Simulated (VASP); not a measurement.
# HfBiO (P4/mmm) in VASP: single point with PBE

Aim: the single point of HfBiO with PBE.

All numbers are computed with VASP 6.6.1; they aren't measurements. Logs are shortened: lines on timing, memory, paths and dates and some standing lists are left out, and cuts for length are marked.

### Step 1. The cell of the first run

Symmetry: P4/mmm, No. 123, tetragonal system. Conventional cell: a = 3.780 Å, b = 3.780 Å, c = 3.850 Å, α = 90.00°, β = 90.00°, γ = 90.00°. Within 2.7 Å of Hf (site symmetry 4/mmm) lie 2 Bi at 1.92 Å and 4 O at 2.67 Å. Bi (site symmetry 4/mmm) has 2 Hf at 1.92 Å within 2.6 Å. Within 3.5 Å of O (site symmetry 4/mmm) lie 4 Hf at 2.67 Å and 8 Bi at 3.29 Å.

The cell was generated, and may not be a known phase.

### Step 2. Single point, PBE

Contents of INCAR:

```
SYSTEM = HfBiO
  PREC = Accurate
  ENCUT = 600
  EDIFF = 1E-6
  ISMEAR = 0
  SIGMA = 0.1
  LREAL = .FALSE.
  LASPH = .TRUE.
  NELM = 120
  ALGO = Normal
  ISIF = 2
  LWAVE = .FALSE.
  LCHARG = .FALSE.
  GGA = PE
  NBANDS = 22
  GGA_COMPAT = .FALSE.
```

Contents of KPOINTS:

```
Automatic mesh
0
G
  4 4 4
  0 0 0
```

Contents of POSCAR:

```
HfBiO
1.0
    3.7797451600      0.0000000000      0.0000000000
    0.0000000000      3.7797451600      0.0000000000
    0.0000000000      0.0000000000      3.8498301300
Hf Bi O
1 1 1
Direct
    0.5000000000      0.5000000000      0.0000000000
    0.5000000000      0.5000000000      0.5000000000
    0.0000000000      0.0000000000      0.0000000000
```

Potentials or basis: VASP PAW PBE potentials, release 64 (Hf_pv, Bi_d, O).

On the command line:

```bash
> cat potpaw_PBE.64/Hf_pv/POTCAR potpaw_PBE.64/Bi_d/POTCAR potpaw_PBE.64/O/POTCAR > POTCAR
> mpirun -np 1 vasp_std > vasp.out
```

OUTCAR:

```text
SYSTEM = HfBiO
   PREC = Accurate
   ENCUT = 600
   EDIFF = 1E-6
   ISMEAR = 0
   LREAL = .FALSE.
   LASPH = .TRUE.
   NELM = 120
   ISIF = 2
   GGA = PE

 ion  position               nearest neighbor table
   1  0.500  0.500  0.000-   2 1.92   2 1.92   3 2.67   3 2.67   3 2.67   3 2.67
   2  0.500  0.500  0.500-   1 1.92   1 1.92
   3  0.000  0.000  0.000-   1 2.67   1 2.67   1 2.67   1 2.67

 -----------------------------------------------------------------------------
|                                                                             |
|           W    W    AA    RRRRR   N    N  II  N    N   GGGG   !!!           |
|           W    W   A  A   R    R  NN   N  II  NN   N  G    G  !!!           |
|           W    W  A    A  R    R  N N  N  II  N N  N  G       !!!           |
|           W WW W  AAAAAA  RRRRR   N  N N  II  N  N N  G  GGG   !            |
|           WW  WW  A    A  R   R   N   NN  II  N   NN  G    G                |
|           W    W  A    A  R    R  N    N  II  N    N   GGGG   !!!           |
|                                                                             |
|     The distance between some ions is very small. Please check the          |
|     nearest-neighbor list in the OUTCAR file.                               |
|     I HOPE YOU KNOW WHAT YOU ARE DOING!                                     |
|                                                                             |
 -----------------------------------------------------------------------------

  LATTYP: Found a simple tetragonal cell.
 ALAT       =     3.7797451600
 C/A-ratio  =     1.0185422474

  Lattice vectors:

 A1 = (   3.7797451600,   0.0000000000,   0.0000000000)
 A2 = (   0.0000000000,   3.7797451600,   0.0000000000)
 A3 = (   0.0000000000,   0.0000000000,   3.8498301300)

Analysis of symmetry for initial positions (statically):
=====================================================================
 Subroutine PRICEL returns:
 Original cell was already a primitive cell.

 Routine SETGRP: Setting up the symmetry group for a
 simple tetragonal supercell.

 Subroutine GETGRP returns: Found 16 space group operations
 (whereof 16 operations were pure point group operations)
 out of a pool of 16 trial point group operations.

The static configuration has the point symmetry D_4h.

Analysis of symmetry for dynamics (positions and initial velocities):
=====================================================================
 Subroutine PRICEL returns:
 Original cell was already a primitive cell.

 Routine SETGRP: Setting up the symmetry group for a
[... 103 lines left out ...]
   EDIFFG = 0.1E-04   stopping-criterion for IOM
   NSW    =      0    number of steps for IOM
   IBRION =     -1    ionic relax: 0-MD 1-quasi-New 2-CG
   NFREE  =      0    steps in history (QN), initial steepest desc. (CG)
   ISIF   =      2    stress and relaxation
   ISYM   =      2    0-nonsym 1-usesym 2-fastsym
   POTIM  = 0.5000    time-step for ionic-motion
   TEBEG  =    0.0;   TEEND  =   0.0 temperature during run
   PSTRESS=    0.0 pullay stress
   NELECT =      31.0000    total number of electrons
   NUPDOWN=      -1.0000    fix difference up-down
   EMIN   =  10.00;   EMAX   =-10.00  energy-range for DOS
   EFERMI =   0.00;   METHOD = LEGACY
   ISMEAR =     0;   SIGMA  =   0.10  broadening in eV -4-tet -1-fermi 0-gaus
   EFERMI_NEDOS =   21; number of points for ismear=-14 and -15
   IALGO  =     38    algorithm
   IMIX   =      4    mixing-type and parameters
     AMIX     =   0.40;   BMIX     =  1.00
     AMIX_MAG =   1.60;   BMIX_MAG =  1.00
  volume/ion in A,a.u.               =      18.33       123.72
  Fermi-wavevector in a.u.,A,eV,Ry     =   1.352300  2.555477 24.881199  1.828717
  Thomas-Fermi vector in A             =   2.479651
   LORBIT       =      0    0 simple, 1 ext, 2 COOP (PROOUT), +10 PAW based schemes
   GGA     = PE    functional components
   LHFCALC =     F    Hartree Fock is set to
   AEXX    =    0.0000 exact exchange contribution
   IVDW    =     0    specifies the selected vdW correction
   LEPSILON=     F    determine dielectric tensor
   LRPA    =     F    only Hartree local field effects (RPA)
 non-spin polarized calculation
 Gauss-broadening in eV      SIGMA  =   0.10
  energy-cutoff  :      600.00
  volume of cell :       55.00
 maximum number of plane-waves:      1872
   NGX = 15   NGY = 15   NGZ = 15

 number of electron      31.0000008 magnetization

 Free energy of the ion-electron system (eV)
  ---------------------------------------------------
  ext. energy  EPLUGINS =         0.00000000
  ---------------------------------------------------
  free energy    TOTEN  =         0.17070399 eV

  energy without entropy =        0.17411150  energy(sigma->0) =        0.17240774

 E-fermi :   7.6473     XC(G=0): -10.9091

 val. band max:        7.5692412750   @ k =   0.2500   0.0000   0.0000
 cond. band min:       7.6911570835   @ k =   0.5000   0.5000   0.0000
 fundamental gap:      0.1219158086
 Fermi energy:         7.6472712590

 k-point     1 :       0.0000    0.0000    0.0000
  band No.  band energies     occupation
      1     -27.5152      2.00000
      2     -24.5600      2.00000
      3     -24.5600      2.00000
      4     -20.1463      2.00000
      5     -19.1115      2.00000
      6     -19.1115      2.00000
[... 439 lines left out ...]
     21      11.4027      0.00000
     22      13.8804      0.00000

------------------------ aborting loop because EDIFF is reached ----------------------------------------

  FORCE on cell =-STRESS in cart. coord.  units (eV):
  Direction    XX          YY          ZZ          XY          YZ          ZX
  --------------------------------------------------------------------------------------
  -------------------------------------------------------------------------------------
  Total       -8.7444978     -8.7444978    133.5207621      0.0000000     -0.0000000      0.0000000
  in kB     -254.7292675   -254.7292675   3889.4910680      0.0000000     -0.0000000      0.0000000
  external PRESSURE =    1126.6775110 kB  Pullay stress =       0.0000000 kB

 VOLUME and BASIS-vectors are now :
 -----------------------------------------------------------------------------
  energy-cutoff  :      600.00
  volume of cell :       55.00
      direct lattice vectors                 reciprocal lattice vectors
     3.779745160  0.000000000  0.000000000     0.264568101  0.000000000  0.000000000
     0.000000000  3.779745160  0.000000000     0.000000000  0.264568101  0.000000000
     0.000000000  0.000000000  3.849830130     0.000000000  0.000000000  0.259751721

 POSITION                                       TOTAL-FORCE (eV/Angst)
 -----------------------------------------------------------------------------------
      1.88987      1.88987      0.00000         0.000000      0.000000      0.000000
      1.88987      1.88987      1.92492         0.000000      0.000000      0.000000
      0.00000      0.00000      0.00000         0.000000      0.000000      0.000000
 -----------------------------------------------------------------------------------
    total drift:                                0.000000      0.000000      0.000000

  FREE ENERGIE OF THE ION-ELECTRON SYSTEM (eV)
  ---------------------------------------------------
  free  energy   TOTEN  =         0.1707039903 eV

  energy  without entropy=        0.1741114994  energy(sigma->0) =        0.17240774
```

OSZICAR:

```text
N       E                     dE             d eps       ncg     rms          rms(c)
DAV:   1     0.310943917834E+03    0.31094E+03   -0.17942E+04   792   0.179E+03
DAV:   2     0.265482777008E+02   -0.28440E+03   -0.26818E+03   852   0.478E+02
DAV:   3    -0.864976349315E+00   -0.27413E+02   -0.26254E+02   964   0.131E+02
DAV:   4    -0.184126366613E+01   -0.97629E+00   -0.97095E+00   890   0.260E+01
DAV:   5    -0.187296246911E+01   -0.31699E-01   -0.31695E-01  1084   0.465E+00    0.735E+01
DAV:   6    -0.719160468742E+00    0.11538E+01   -0.11867E+01   918   0.173E+01    0.527E+01
DAV:   7    -0.109346547509E+01   -0.37431E+00   -0.77878E+00  1034   0.175E+01    0.210E+01
DAV:   8     0.158195529879E+00    0.12517E+01   -0.30990E+00   950   0.946E+00    0.384E+00
DAV:   9     0.168743103419E+00    0.10548E-01   -0.32238E-01   924   0.325E+00    0.143E+00
DAV:  10     0.170269759581E+00    0.15267E-02   -0.14080E-02  1016   0.790E-01    0.942E-01
DAV:  11     0.170557709755E+00    0.28795E-03   -0.11065E-03  1058   0.305E-01    0.301E-01
DAV:  12     0.170714941827E+00    0.15723E-03   -0.86850E-04   924   0.203E-01    0.954E-02
DAV:  13     0.170703846899E+00   -0.11095E-04   -0.43389E-05  1094   0.594E-02    0.525E-02
DAV:  14     0.170703990272E+00    0.14337E-06   -0.99860E-06   980   0.256E-02
   1 F= 0.17070399E+00 E0= 0.17240774E+00  d E =-.340751E-02
```

It used 22 s of CPU time on 1 thread of Intel(R) Xeon(R) Processor (Emerald Rapids), on a shared host.

Results:

| Item | Value |
| --- | --- |
| Free energy | 0.1707 eV |
| Pressure | 112.7 GPa |
| Band gap on the k mesh | zero (an odd number of electrons rules out a gap without spin polarisation) |

Stress tensor (GPa, compression positive):
```
-25.47   0.00   0.00
  0.00 -25.47   0.00
  0.00   0.00 388.95
```

Caveat: the k points lie up to 0.42 Å⁻¹ apart, too coarse for converged energies and pressures of a metal; atoms lie so close that the PAW spheres overlap strongly, which falsifies energies and pressures; spin-orbit coupling is left out, which moves the levels of the heavy elements.

The gap in the log of VASP goes by the Fermi energy; the results here count the filled bands.